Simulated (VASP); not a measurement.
## Zn2InO: single point with PBE

Crystal: Zn2InO.

```
Zn In O
1.0
     3.16762    0.00000    0.00000
    -1.58381    2.74324    0.00000
     0.00000    0.00000    7.15046
Zn In O
2 1 1
Direct
  0.00000 0.00000 0.18211
  0.00000 0.00000 0.81789
  0.66667 0.33333 0.50000
  0.33333 0.66667 0.00000
```

The cell was generated, and may not be a known phase.

| Property | Result |
| --- | --- |
| Program | VASP 6.6.1 |
| Task | single point |
| Functional | PBE |
| Potentials or basis | VASP PAW PBE potentials, release 64 (Zn, In_d, O) |
| Cutoff | 520 eV |
| k mesh | 6 × 6 × 4 |
| Occupations | gaussian, width 0.1 eV |
| Spin | no spin polarisation |
| Dipole correction | no |
| Further INCAR settings | ALGO = Normal; EDIFF = 1e-06; NBANDS = 30 |

* Pressure: 0.3 GPa
* Largest force: 0.032 eV/Å
* Band gap on the k mesh: zero (an odd number of electrons rules out a gap without spin polarisation)

Forces on the atoms (eV/Å):
```
Zn   0.000  0.000  0.032
Zn   0.000  0.000 -0.032
In   0.000  0.000  0.000
O    0.000  0.000  0.000
```

Stress tensor (GPa, compression positive):
```
0.21 0.00 0.00
0.00 0.21 0.00
0.00 0.00 0.39
```

Levels at points of the mesh, in eV from the Fermi level:
```tsv
k point	band 19	band 20	band 21	band 22	band 23	band 24	band 25	band 26
(0.00, 0.00, 0.00)	-2.16	-2.16	-2.15	-1.46	5.50	6.73	10.06	10.06
(0.50, 0.00, 0.00)	-3.33	-2.87	-2.80	-0.81	2.41	3.04	4.89	6.01
(0.00, 0.00, 0.50)	-4.38	-2.16	-2.16	1.41	2.29	10.64	10.64	10.72
(0.50, 0.00, 0.50)	-3.69	-2.78	-1.95	0.25	0.65	3.32	5.76	5.87
```

Run time: 15 s on 1 thread of Intel(R) Xeon(R) 6975P-C (Granite Rapids), on a shared host, peak memory 0.19 GiB.

Caveat: the k points lie up to 0.38 Å⁻¹ apart, too coarse for converged energies and pressures of a metal; spin-orbit coupling is left out, which moves the levels of the heavy elements.
